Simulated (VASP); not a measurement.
Cd2HgSe3, 12 atoms in the cell. The typed cell holds 12 atoms: a = 4.397 Å, b = 4.476 Å, c = 21.535 Å, α = 89.31°, β = 88.74°, γ = 121.05°. 

```yaml
Program: VASP 6.6.1
Task: relaxation of cell and atoms
Functional: PBE
Potentials_or_basis: VASP PAW PBE potentials, release 64 (Cd, Hg, Se)
Cutoff: 550 eV
k_mesh: 6 × 6 × 1
Occupations: gaussian, width 0.2 eV
Spin: no spin polarisation
Dipole_correction: no
Second_try: timeout
Further_INCAR_settings: ALGO = Normal; EDIFF = 1e-07; IBRION = 2; EDIFFG = -0.025; NSW = 80; ISIF = 3
```

Potentials or basis: VASP PAW PBE potentials, release 64 (Cd, Hg, Se).

Launch:

```console
$ cat potpaw_PBE.64/Cd/POTCAR potpaw_PBE.64/Hg/POTCAR potpaw_PBE.64/Se/POTCAR > POTCAR
$ mpirun -np 8 vasp_std > vasp.out
```

Hardware: 8 MPI ranks on Intel(R) Xeon(R) Platinum 8375C CPU @ 2.90GHz (Ice Lake), with other jobs on the host.

Task: How long does it take, and how much memory?

Result: Wall time 29 min on 8 MPI ranks on Intel(R) Xeon(R) Platinum 8375C CPU @ 2.90GHz (Ice Lake), on a shared host, peak memory 0.83 GiB a rank. Counts: scf iterations 190, k points 20, ion steps 20.
